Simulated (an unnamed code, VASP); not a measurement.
**One calculation of B, two programs**

```xyz
12
Lattice="2.4377 1.4074 4.1662 -2.4377 1.4074 4.1662 0.0000 -2.8149 4.1662" Properties=species:S:1:pos:R:3 pbc="T T T"
B    -1.5680    0.9053    2.8125
B     0.0000   -1.8105    2.8125
B     1.5680    0.9053    2.8125
B     1.5680   -0.9053    9.6862
B     0.0000    1.8105    9.6862
B    -1.5680   -0.9053    9.6862
B    -0.9952    0.5746    4.4707
B     0.0000   -1.1492    4.4707
B     0.9952    0.5746    4.4707
B     0.9952   -0.5746    8.0279
B     0.0000    1.1492    8.0279
B    -0.9952   -0.5746    8.0279
```

Alike in both runs: functional PBEsol; k mesh 8 × 8 × 8; occupations gaussian, width 0.05 eV; no spin polarisation.

The unnamed code relaxed the structure, and its values are those at the end. VASP's run is a single point on that final structure, the one shown.

```csv
,VASP,unnamed code
version,VASP 6.6.1,unnamed code
potentials or method,"VASP PAW PBE potentials, release 64 (B)","scalar-relativistic, plane waves, PAW"
plane-wave cutoff (eV),500,600
valence electrons in the cell,36,36
```

The unnamed code gave:

| Property | Result |
| --- | --- |
| gap on the k mesh at the Fermi level (eV) | 1.34 |
| least direct gap on the mesh (eV) | 1.68 |
| pressure (GPa) | 0.1 |
| rms of the force components (eV/Å) | 0.004 |

**Question.** Estimate VASP's values.

**Answer.** gap on the k mesh at the Fermi level (eV): 1.34; least direct gap on the mesh (eV): 1.67; pressure (GPa): 0.5; rms of the force components (eV/Å): 0.018.

VASP's potentials were made for PBE, not for PBEsol.
